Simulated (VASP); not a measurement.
# Rb (Cmcm) in VASP: single point with PBEsol

Aim: the single point of Rb with PBEsol.

All numbers are computed with VASP 6.6.1; they aren't measurements. Logs are shortened: lines on timing, memory, paths and dates and some standing lists are left out, and cuts for length are marked.

### Step 1. The cell of the first run

Symmetry: Cmcm, No. 63, orthorhombic system. The conventional cell has a = 5.076 Å, b = 8.889 Å, c = 8.448 Å, α = 90.00°, β = 90.00°, γ = 90.00°.

### Step 2. Single point, PBEsol

Input file INCAR:

```
SYSTEM = Rb
ALGO     = Normal         ! electronic algorithm
EDIFF    = 1E-6           ! SCF threshold, eV
ENCUT    = 500            ! plane-wave cutoff, eV
GGA      = PS             ! functional
GGA_COMPAT= .FALSE.      
ISIF     = 2              ! what is computed and relaxed
ISMEAR   = 0              ! smearing method
LASPH    = .TRUE.         ! aspherical terms in the spheres
LCHARG   = .FALSE.        ! write CHGCAR
LREAL    = .FALSE.        ! projectors in reciprocal space
LWAVE    = .FALSE.        ! write WAVECAR
NBANDS   = 16             ! bands
NELM     = 120            ! most SCF steps
PREC     = Accurate       ! precision mode
SIGMA    = 0.1            ! smearing width, eV
```

Input file KPOINTS:

```
k-points
0
G
  4 4 2
  0 0 0
```

Input file POSCAR:

```
Rb
1.0
    2.5381762600     -4.4447189800      0.0000000000
    2.5381762600      4.4447189800      0.0000000000
    0.0000000000      0.0000000000      8.4480028000
Rb
2
Direct
    0.8397112600      0.1602887400      0.7500000000
    0.1602887400      0.8397112600      0.2500000000
```

Potentials or basis: VASP PAW PBE potentials, release 64 (Rb_sv).

On the command line:

```sh
$ cat potpaw_PBE.64/Rb_sv/POTCAR > POTCAR
$ mpirun -np 1 vasp_std > vasp.out
```

OUTCAR:

```text
SYSTEM = Rb
   EDIFF = 1E-6
   ENCUT = 500
   GGA = PS
   ISIF = 2
   ISMEAR = 0
   LASPH = .TRUE.
   LREAL = .FALSE.
   NELM = 120
   PREC = Accurate

 ion  position               nearest neighbor table
   1  0.840  0.160  0.750-   2 5.10   2 5.10   2 5.18   2 5.18   2 5.18   2 5.18
   2  0.160  0.840  0.250-   1 5.10   1 5.10   1 5.18   1 5.18   1 5.18   1 5.18

  LATTYP: Found a base centered orthorhombic cell.
 ALAT       =     5.0763525200
 B/A-ratio  =     1.7511466993
 C/A-ratio  =     1.6641875769

  Lattice vectors:

 A1 = (   2.5381762600,  -4.4447189800,   0.0000000000)
 A2 = (   2.5381762600,   4.4447189800,   0.0000000000)
 A3 = (   0.0000000000,   0.0000000000,   8.4480028000)

Analysis of symmetry for initial positions (statically):
=====================================================================
 Subroutine PRICEL returns:
 Original cell was already a primitive cell.

 Routine SETGRP: Setting up the symmetry group for a
 base centered orthorhombic supercell.

 Subroutine GETGRP returns: Found  8 space group operations
 (whereof  4 operations were pure point group operations)
 out of a pool of  8 trial point group operations.

The static configuration has the point symmetry C_2h.
 The point group associated with its full space group is D_2h.

Analysis of symmetry for dynamics (positions and initial velocities):
=====================================================================
 Subroutine PRICEL returns:
 Original cell was already a primitive cell.

 Routine SETGRP: Setting up the symmetry group for a
 base centered orthorhombic supercell.

 Subroutine GETGRP returns: Found  8 space group operations
 (whereof  4 operations were pure point group operations)
 out of a pool of  8 trial point group operations.

The dynamic configuration has the point symmetry C_2h.
 The point group associated with its full space group is D_2h.

 Subroutine INISYM returns: Found  8 space group operations
 (whereof  4 operations are pure point group operations),
 and found     1 'primitive' translations

----------------------------------------------------------------------------------------

                                     Primitive cell

  volume of cell :     190.6120

  direct lattice vectors                    reciprocal lattice vectors
     2.538176260 -4.444718980  0.000000000     0.196991835 -0.112493051  0.000000000
     2.538176260  4.444718980  0.000000000     0.196991835  0.112493051  0.000000000
     0.000000000  0.000000000  8.448002800     0.000000000  0.000000000  0.118371173

  length of vectors
     5.118385052  5.118385052  8.448002800     0.226849002  0.226849002  0.118371173

  position of ions in fractional coordinates (direct lattice)
     0.839711260  0.160288740  0.750000000
     0.160288740  0.839711260  0.250000000

  ion indices of the primitive-cell ions
   primitive index   ion index
                 1           1
                 2           2

----------------------------------------------------------------------------------------

 KPOINTS: k-points

Automatic generation of k-mesh.
 Grid dimensions read from file:
 generate k-points for:    4    4    2

 Generating k-lattice:

  Cartesian coordinates                     Fractional coordinates (reciprocal lattice)
     0.049247959 -0.028123263  0.000000000     0.250000000  0.000000000  0.000000000
     0.049247959  0.028123263  0.000000000     0.000000000  0.250000000  0.000000000
     0.000000000  0.000000000  0.059185586     0.000000000  0.000000000  0.500000000

  Length of vectors
     0.056712251  0.056712251  0.059185586

  Shift w.r.t. Gamma in fractional coordinates (k-lattice)
     0.000000000  0.000000000  0.000000000

 Subroutine IBZKPT returns following result:
 ===========================================

 Found     14 irreducible k-points:

 Following reciprocal coordinates:
            Coordinates               Weight
  0.000000  0.000000  0.000000      1.000000
  0.250000 -0.000000  0.000000      4.000000
  0.500000 -0.000000  0.000000      2.000000
  0.250000  0.250000  0.000000      2.000000
  0.500000  0.250000  0.000000      4.000000
 -0.250000  0.250000  0.000000      2.000000
  0.500000  0.500000  0.000000      1.000000
  0.000000  0.000000  0.500000      1.000000
  0.250000 -0.000000  0.500000      4.000000
  0.500000 -0.000000  0.500000      2.000000
  0.250000  0.250000  0.500000      2.000000
  0.500000  0.250000  0.500000      4.000000
 -0.250000  0.250000  0.500000      2.000000
  0.500000  0.500000  0.500000      1.000000
   k-points           NKPTS =     14   k-points in BZ     NKDIM =     14   number of bands    NBANDS=     16
   number of dos      NEDOS =    301   number of ions     NIONS =      2
   total plane-waves  NPLWV = 102400
   dimension x,y,z NGX =    40 NGY =   40 NGZ =   64
   dimension x,y,z NGXF=    80 NGYF=   80 NGZF=  128
   ions per type =               2
   NGX,Y,Z   is equivalent  to a cutoff of  12.99, 12.99, 12.59 a.u.
   NGXF,Y,Z  is equivalent  to a cutoff of  25.98, 25.98, 25.19 a.u.
 SYSTEM =  Rb
   PREC   = accura    normal or accurate (medium, high low for compatibility)
   ISTART =      0    job   : 0-new  1-cont  2-samecut
   ICHARG =      2    charge: 1-file 2-atom 10-const
   ISPIN  =      1    spin polarized calculation?
   LNONCOLLINEAR =      F non collinear calculations
   LSORBIT =      F    spin-orbit coupling
   LASPH  =      T    aspherical Exc in radial PAW
   ENCUT  =  500.0 eV  36.75 Ry    6.06 a.u.   9.33  9.33 15.40*2*pi/ulx,y,z
   NELM   =    120;   NELMIN=  2; NELMDL= -5     # of ELM steps
   EDIFF  = 0.1E-05   stopping-criterion for ELM
   LREAL  =      F    real-space projection
   EDIFFG = 0.1E-04   stopping-criterion for IOM
   NSW    =      0    number of steps for IOM
   IBRION =     -1    ionic relax: 0-MD 1-quasi-New 2-CG
   NFREE  =      0    steps in history (QN), initial steepest desc. (CG)
   ISIF   =      2    stress and relaxation
   ISYM   =      2    0-nonsym 1-usesym 2-fastsym
   POTIM  = 0.5000    time-step for ionic-motion
   TEBEG  =    0.0;   TEEND  =   0.0 temperature during run
   PSTRESS=    0.0 pullay stress
   NELECT =      18.0000    total number of electrons
   NUPDOWN=      -1.0000    fix difference up-down
   EMIN   =  10.00;   EMAX   =-10.00  energy-range for DOS
   EFERMI =   0.00;   METHOD = LEGACY
   ISMEAR =     0;   SIGMA  =   0.10  broadening in eV -4-tet -1-fermi 0-gaus
   EFERMI_NEDOS =   21; number of points for ismear=-14 and -15
   IALGO  =     38    algorithm
   IMIX   =      4    mixing-type and parameters
     AMIX     =   0.40;   BMIX     =  1.00
     AMIX_MAG =   1.60;   BMIX_MAG =  1.00
  volume/ion in A,a.u.               =      95.31       643.16
  Fermi-wavevector in a.u.,A,eV,Ry     =   0.745502  1.408795  7.561759  0.555774
  Thomas-Fermi vector in A             =   1.841104
   LORBIT       =      0    0 simple, 1 ext, 2 COOP (PROOUT), +10 PAW based schemes
   GGA     = PS    functional components
   LHFCALC =     F    Hartree Fock is set to
   AEXX    =    0.0000 exact exchange contribution
   IVDW    =     0    specifies the selected vdW correction
   LEPSILON=     F    determine dielectric tensor
   LRPA    =     F    only Hartree local field effects (RPA)
 non-spin polarized calculation
 Gauss-broadening in eV      SIGMA  =   0.10
  energy-cutoff  :      500.00
  volume of cell :      190.61
 maximum number of plane-waves:      4886
 NGX is ok and might be reduce to    40

 number of electron      18.0000000 magnetization

 Free energy of the ion-electron system (eV)
  ---------------------------------------------------
  ext. energy  EPLUGINS =         0.00000000
  ---------------------------------------------------
  free energy    TOTEN  =        -2.02291145 eV

  energy without entropy =       -2.00803069  energy(sigma->0) =       -2.01547107

 E-fermi :  -0.0039     XC(G=0):  -5.4036

 val. band max:       -0.0492982507   @ k =   0.0000   0.0000   0.0000
 cond. band min:       0.0708364506   @ k =   0.5000   0.2500   0.5000
 fundamental gap:      0.1201347013
 Fermi energy:        -0.0039455846

 k-point     1 :       0.0000    0.0000    0.0000
  band No.  band energies     occupation
      1     -29.0205      2.00000
      2     -29.0177      2.00000
      3     -13.1508      2.00000
      4     -13.0842      2.00000
      5     -13.0818      2.00000
      6     -13.0730      2.00000
[... 8 lines left out ...]
     15       3.6907      0.00000
     16       3.6916      0.00000

 k-point     2 :       0.2500   -0.0000    0.0000
  band No.  band energies     occupation
      1     -29.0191      2.00000
      2     -29.0169      2.00000
      3     -13.1367      2.00000
      4     -13.1153      2.00000
      5     -13.1054      2.00000
      6     -13.0933      2.00000
[... 8 lines left out ...]
     15       3.5670      0.00000
     16       3.6470      0.00000

 k-point     3 :       0.5000   -0.0000    0.0000
  band No.  band energies     occupation
      1     -29.0175      2.00000
      2     -29.0164      2.00000
      3     -13.1486      2.00000
      4     -13.1365      2.00000
      5     -13.1174      2.00000
      6     -13.1026      2.00000
[... 8 lines left out ...]
     15       3.2208      0.00000
     16       4.1202      0.00000

 k-point     4 :       0.2500    0.2500    0.0000
  band No.  band energies     occupation
      1     -29.0175      2.00000
      2     -29.0164      2.00000
      3     -13.1357      2.00000
      4     -13.1303      2.00000
      5     -13.1175      2.00000
      6     -13.1091      2.00000
[... 8 lines left out ...]
     15       2.4289      0.00000
     16       3.3930      0.00000
[... 134 lines left out ...]
 k-point    12 :       0.5000    0.2500    0.5000
  band No.  band energies     occupation
      1     -29.0170      2.00000
      2     -29.0170      2.00000
      3     -13.1395      2.00000
      4     -13.1395      2.00000
      5     -13.1096      2.00000
      6     -13.1096      2.00000
[... 8 lines left out ...]
     15       3.3392      0.00000
     16       3.3392      0.00000

 k-point    13 :      -0.2500    0.2500    0.5000
  band No.  band energies     occupation
      1     -29.0181      2.00000
      2     -29.0181      2.00000
      3     -13.1247      2.00000
      4     -13.1247      2.00000
      5     -13.0929      2.00000
      6     -13.0929      2.00000
[... 8 lines left out ...]
     15       3.6059      0.00000
     16       3.6059      0.00000

 k-point    14 :       0.5000    0.5000    0.5000
  band No.  band energies     occupation
      1     -29.0171      2.00000
      2     -29.0171      2.00000
      3     -13.1510      2.00000
      4     -13.1510      2.00000
      5     -13.0932      2.00000
      6     -13.0932      2.00000
[... 8 lines left out ...]
     15       3.6686      0.00000
     16       3.6686      0.00000

------------------------ aborting loop because EDIFF is reached ----------------------------------------

  FORCE on cell =-STRESS in cart. coord.  units (eV):
  Direction    XX          YY          ZZ          XY          YZ          ZX
  --------------------------------------------------------------------------------------
  -------------------------------------------------------------------------------------
  Total       -0.1477757     -0.1275546     -0.5447361      0.0000000      0.0000000      0.0000000
  in kB       -1.2421195     -1.0721523     -4.5787462      0.0000000      0.0000000      0.0000000
  external PRESSURE =      -2.2976727 kB  Pullay stress =       0.0000000 kB

 VOLUME and BASIS-vectors are now :
 -----------------------------------------------------------------------------
  energy-cutoff  :      500.00
  volume of cell :      190.61
      direct lattice vectors                 reciprocal lattice vectors
     2.538176260 -4.444718980  0.000000000     0.196991835 -0.112493051  0.000000000
     2.538176260  4.444718980  0.000000000     0.196991835  0.112493051  0.000000000
     0.000000000  0.000000000  8.448002800     0.000000000  0.000000000  0.118371173

 POSITION                                       TOTAL-FORCE (eV/Angst)
 -----------------------------------------------------------------------------------
      2.53818     -3.01984      6.33600         0.000000      0.004649     -0.000000
      2.53818      3.01984      2.11200         0.000000     -0.004649      0.000000
 -----------------------------------------------------------------------------------
    total drift:                               -0.000000     -0.000000     -0.000000

  FREE ENERGIE OF THE ION-ELECTRON SYSTEM (eV)
  ---------------------------------------------------
  free  energy   TOTEN  =        -2.0229114462 eV

  energy  without entropy=       -2.0080306854  energy(sigma->0) =       -2.01547107
```

Run time: 44 s. Hardware: 1 thread of AMD EPYC (Zen 4), shared host; peak memory 0.27 GiB.

What came out:

| Item | Value |
| --- | --- |
| Free energy | -2.0229 eV |
| Pressure | -0.2 GPa |
| Largest force | 0.005 eV/Å |
| Band gap on the k mesh | zero (bands 9 and 10 overlap by 1.72 eV) |

Forces in eV/Å, atoms in the order of the input:
```
Rb   0.000  0.005  0.000
Rb   0.000 -0.005  0.000
```

Levels at points of the mesh, in eV from the Fermi level:
```
           k point  band 7  band 8  band 9  band 10  band 11  band 12
(0.00, 0.00, 0.00)  -13.07  -13.07   -2.06    -0.05     0.45     3.26
(0.50, 0.00, 0.00)  -13.08  -13.08   -0.09     0.19     1.16     1.41
(0.50, 0.50, 0.00)  -13.09  -13.08   -0.10     0.14     1.19     1.44
(0.00, 0.00, 0.50)  -13.07  -13.07   -1.43    -1.43     2.09     2.09
(0.50, 0.00, 0.50)  -13.09  -13.09    0.29     0.29     0.74     0.74
(0.50, 0.50, 0.50)  -13.09  -13.09    0.25     0.25     0.72     0.72
```

Caveat: the k points lie up to 0.37 Å⁻¹ apart, too coarse for converged energies and pressures of a metal; the PAW data sets were made with another functional, which shifts forces and pressure a little.

The gap in the log of VASP goes by the Fermi energy; the results here count the filled bands.